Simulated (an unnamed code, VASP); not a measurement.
**Two plane-wave programs on P**

```xyz
12
Lattice="-3.6423 3.6423 3.6423 3.6423 -3.6423 3.6423 3.6423 3.6423 -3.6423" Properties=species:S:1:pos:R:3 pbc="T T T"
P     1.6863    2.7973   -1.1204
P     1.1204    5.3286    0.8450
P     4.4873    2.5219    1.9560
P     2.7973    1.1204    1.9560
P     5.3286    0.8450    1.1204
P     0.8450    1.1204    5.3286
P     1.1204    1.9560    2.7973
P    -1.1204    1.6863    2.7973
P     1.9560    2.7973    1.1204
P     2.5219    1.9560    4.4873
P     2.7973   -1.1204    1.6863
P     1.9560    4.4873    2.5219
```

Alike in both runs: task relaxation of cell and atoms; functional PBE; k mesh 4 × 4 × 4; occupations gaussian, width 0.1 eV; no spin polarisation.

|  | VASP | unnamed code |
| --- | --- | --- |
| version | VASP 6.6.1 | unnamed code |
| potentials or method | VASP PAW PBE potentials, release 64 (P), cutoff 600 eV | scalar-relativistic, plane waves, PAW |
| valence electrons in the cell | 60 | 60 |

|  | VASP | unnamed code | unnamed code less VASP |
| --- | --- | --- | --- |
| gap on the k mesh at the Fermi level, each at its own relaxed structure (eV) | 0.65 | 0.65 | +0.002 |
| relaxed volume (Å³/atom) | 24.67 | 23.84 | -0.833 |
| relaxed length of the cell vector where the two differ most in proportion (Å) | 7.272 | 7.190 | -0.0828 |

Noted on VASP's run: the volume moved by over 15 %.

How long it took:

|  | VASP | unnamed code |
| --- | --- | --- |
| wall time | not given | 100 s |
| run on | 1 core | 1 thread |
| processor | Intel Xeon 6975P-C (Granite Rapids) | Arm Neoverse V1 |
| launch command | `mpirun -np 1 vasp_std > vasp.out` | `dft run input.yaml --threads 1 --pin off --max-ram 2560MiB --backend cpu --events-out ev --progress --plain --runs-dir out` |

Each run was timed once on a host shared with other jobs, which can slow it. The unnamed code's time covers its whole relaxation, of 13 steps. The unnamed code was a development build.
